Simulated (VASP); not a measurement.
A run of VASP 6.6.1 is set up as follows.

INCAR

```
  ALGO = Normal
  EDIFF = 1E-6
  ENCUT = 600
  GGA = PE
  GGA_COMPAT = False
  ISIF = 2
  ISMEAR = 0
  LASPH = True
  LCHARG = False
  LREAL = False
  LWAVE = False
  NBANDS = 26
  NELM = 120
  PREC = Accurate
  SIGMA = 0.05
```

The input KPOINTS:

```
k-points
0
Gamma
  12 12 6
```

File POSCAR:

```
ZnO
1.0
    3.2493987239      0.0000000000      0.0000000000
   -1.6246993619      2.8140618419      0.0000000000
    0.0000000000      0.0000000000      5.2038000000
Zn O
2 2
Direct
    0.3417772164      0.6708886082      0.0014933007
    0.6751105498      0.3375552749      0.5014933007
    0.3333333333      0.6666666667      0.3821000000
    0.6666666667      0.3333333333      0.8821000000
```

Potentials or basis: VASP PAW PBE potentials, release 64 (Zn, O).

Command:

```console
$ cat potpaw_PBE.64/Zn/POTCAR potpaw_PBE.64/O/POTCAR > POTCAR
$ mpirun -np 1 vasp_std > vasp.out
```

Task: What does it give for the largest force?

Result: 0.190 eV/Å.

Task: Estimate the band gap on the k mesh.

Result: 0.79 eV.

Stress tensor (GPa, compression positive):
```
 5.60  0.03 -0.67
 0.03  5.57 -0.39
-0.67 -0.39  6.54
```

Caveat: the cell differs from its parent crystal (all Zn atoms moved -0.025 Å, as atom 1 towards its neighbour atom 4 (O) at 1.974 Å); the cell stands under pressure; semilocal functionals underestimate gaps, and a narrow one can read as zero.

Time and hardware: the PBE single point behind this (4 atoms in its input) took 7.8 min of wall time on one MPI rank of virtual AMD Turin. The host was shared, so the time is rough.
